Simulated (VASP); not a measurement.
Runs of VASP 6.6.1 on PbSe. The structure is that of space group I4/mmm (No. 139), or close to it. The cells are those of the table. 

```tsv
cell	gap on the mesh (eV)	pressure (GPa)
a = 4.520, b = 4.520, c = 4.695 Å, angles 58.7, 58.7, 62.6°, 2 atoms	0.58	-4.9
a = 4.458, b = 4.458, c = 4.576 Å, angles 59.1, 59.1, 61.8°, 2 atoms	(a)	-1.9
a = 4.107, b = 4.107, c = 3.741 Å, angles 62.9, 62.9, 58.0°, 2 atoms	(c)	22.9
a = 4.582, b = 4.582, c = 4.815 Å, angles 58.3, 58.3, 63.4°, 2 atoms	0.59	(b)
```

Alike in all rows: task single point; level PBE+D3(BJ); potentials or basis VASP PAW PBE potentials, release 64 (Pb_d, Se); no spin polarisation; k mesh 10 × 10 × 10; cutoff (eV) 520; smearing gaussian 0.03 eV.

Q: Fill in the values left out.

A: (a) 0.54; (b) -5.7; (c) none.

Caveats: spin-orbit coupling is left out, which moves the levels of the heavy elements; the stress differs along the axes, from -7 to -1 GPa (at least some runs); the stress differs along the axes, from 3 to 33 GPa (at least some runs); semilocal functionals underestimate gaps, and a narrow one can read as zero (at least some runs); the stress differs along the axes, from -8 to -2 GPa (at least some runs).

A k mesh can miss the band edges, and the runs leave out spin-orbit coupling on Pb, Se.

Time and hardware: 4 timed runs behind this (PBE+D3(BJ) single point; inputs of 2 atoms) took 36 to 46 s of wall time each, on one MPI rank of Intel Xeon 6975P-C (Granite Rapids). Launch command: `mpirun -np 1 vasp_std > vasp.out`. The hosts were shared with other jobs, which can slow a run.
